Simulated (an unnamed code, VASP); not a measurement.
## NaSi2P3 in VASP and in the unnamed code

```
Na Si P
1.0
     4.35366    0.00000    0.00000
     0.00000    4.35366    0.00000
     0.00000    0.00000    6.72510
Na Si P
1 2 3
Direct
  0.00000 0.00000 0.00000
  0.00000 0.50000 0.00000
  0.50000 0.00000 0.00000
  0.00000 0.00000 0.31026
  0.00000 0.00000 0.68974
  0.50000 0.50000 0.00000
```

Alike in both runs: task relaxation of cell and atoms; functional PBE; k mesh 4 × 4 × 3; occupations gaussian, width 0.2 eV; no spin polarisation.

|  | VASP | unnamed code |
| --- | --- | --- |
| version | VASP 6.6.1 | unnamed code |
| potentials or method | VASP PAW PBE potentials, release 64 (Na_pv, Si, P) | scalar-relativistic, plane waves, PAW |
| plane-wave cutoff (eV) | 500 | 420 |
| valence electrons in the cell | 30 | 32 |

```tsv
	VASP	unnamed code	unnamed code less VASP
gap on the k mesh at the Fermi level, each at its own relaxed structure (eV)	none	none	-
relaxed volume (Å³/atom)	32.72	31.74	-0.980
relaxed length of the cell vector where the two differ most in proportion (Å)	5.125	5.068	-0.0567
```

A gap of «none» marks a metal or a gap that the smearing closes. VASP's potentials hold 30 valence electrons a cell and the unnamed code's 32, so a difference there can come from the potentials and not from the codes.

The k mesh is coarse, so the values compare programs but aren't converged. Noted on VASP's run: the volume moved by over 15 %.

How long it took:

- unnamed code: 16 s of wall time on 1 thread of an Intel Xeon 6975P-C (Granite Rapids), started by `dft run input.yaml --threads 1 --pin off --max-ram 2560MiB --backend cpu --events-out ev --progress --plain --runs-dir out`.

Each run was timed once on a host shared with other jobs, which can slow it. The unnamed code's time covers its whole relaxation, of 8 steps. The unnamed code was a development build. These times show the scale of the cost.
